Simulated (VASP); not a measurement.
Write the native input for VASP 6.6.1 that does the following.

* Task: single point
* Functional: PBEsol
* Potentials or basis: VASP PAW PBE potentials, release 64 (Mg)
* Cutoff: 520 eV
* k mesh: 6 × 8 × 6
* Occupations: gaussian, width 0.1 eV
* Spin: no spin polarisation
* Dipole correction: no
* Further INCAR settings: ALGO = Normal; EDIFF = 1e-06; NBANDS = 9

The structure of Mg lies in POSCAR:

```
Mg
1.0
    5.0821386542      0.0000000000      0.0000000000
   -2.5398777847      4.4134014444      0.0000000000
   -0.0187769591     -2.9250002781      4.6278758521
Mg
2
Direct
    0.1419975000      0.2820300000      0.4239490000
    0.8579595000      0.7179600000      0.5747825000
```

These files were run (other wordings do the same):

INCAR

```
SYSTEM = Mg
PREC = Accurate ; ENCUT = 520
EDIFF = 1E-6 ; ISMEAR = 0
SIGMA = 0.1 ; LREAL = .False.
LASPH = .True. ; NELM = 120
ALGO = Normal ; ISIF = 2
LWAVE = .False. ; LCHARG = .False.
GGA = PS ; NBANDS = 9
GGA_COMPAT = .False.
```

KPOINTS

```
regular mesh
0
Gamma
  6 8 6
  0 0 0
```

Potentials or basis: VASP PAW PBE potentials, release 64 (Mg).

Command:

```bash
$ cat potpaw_PBE.64/Mg/POTCAR > POTCAR
$ mpirun -np 1 vasp_std > vasp.out
```

Results of the run:

| Quantity | Value |
| --- | --- |
| Pressure | -1.1 GPa |
| Largest force | 0.198 eV/Å |
| Band gap on the k mesh | zero (bands 2 and 3 overlap by 2.77 eV) |

Caveat: the PAW data sets were made with another functional, which shifts forces and pressure a little.

Run time: 2.7 min on 1 thread of Intel(R) Xeon(R) Processor (Emerald Rapids) (shared host), peak memory 0.32 GiB.
